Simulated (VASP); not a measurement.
Runs of VASP 6.6.1 on PbI2. Symmetry: P-3m1, No. 164, trigonal system. Conventional cell: a = 4.564 Å, b = 4.564 Å, c = 7.048 Å, α = 90.00°, β = 90.00°, γ = 120.00°. Pb (site symmetry -3m) has 6 I at 3.24 Å within 4.3 Å. Within 4.3 Å of I (site symmetry 3m) lie 3 Pb at 3.24 Å and 3 I at 4.21 Å. 

```csv
level,k mesh,gap on the mesh (eV),pressure (GPa),largest force (eV/Å)
PBEsol,3 × 3 × 2,(a),-0.4,0.15
PBE,6 × 6 × 2,2.23,1.3,0.04
PBE,6 × 6 × 4,2.23,1.2,0.05
PBE,3 × 3 × 2,2.23,1.3,0.01
```

Alike in all rows: task single point; potentials or basis VASP PAW PBE potentials, release 64 (Pb_d, I); no spin polarisation; cell as given; cutoff (eV) 500; smearing gaussian 0.01 eV.

**Question.** Estimate the missing entries.

**Answer.** (a) 2.13.

Caveats: some runs use coarse meshes; spin-orbit coupling is left out, which moves the levels of the heavy elements; this functional lacks dispersion, which binds layers or chains, so the pressure and a relaxed spacing across them are unreliable; the PAW data sets were made with another functional, which shifts forces and pressure a little (at least some runs).

A k mesh can miss the band edges, and the runs leave out spin-orbit coupling on I, Pb.

Wall times with 3 atoms in the input: PBEsol single point, 17 s; PBE single point (3 runs), 19 to 41 s each. They ran on one MPI rank of Intel Xeon Platinum 8259CL (Skylake/Cascade Lake). Launch command: `mpirun -np 1 vasp_std > vasp.out`. The times give a sense of scale, and aren't a controlled comparison. The hosts were shared, so the times are rough.
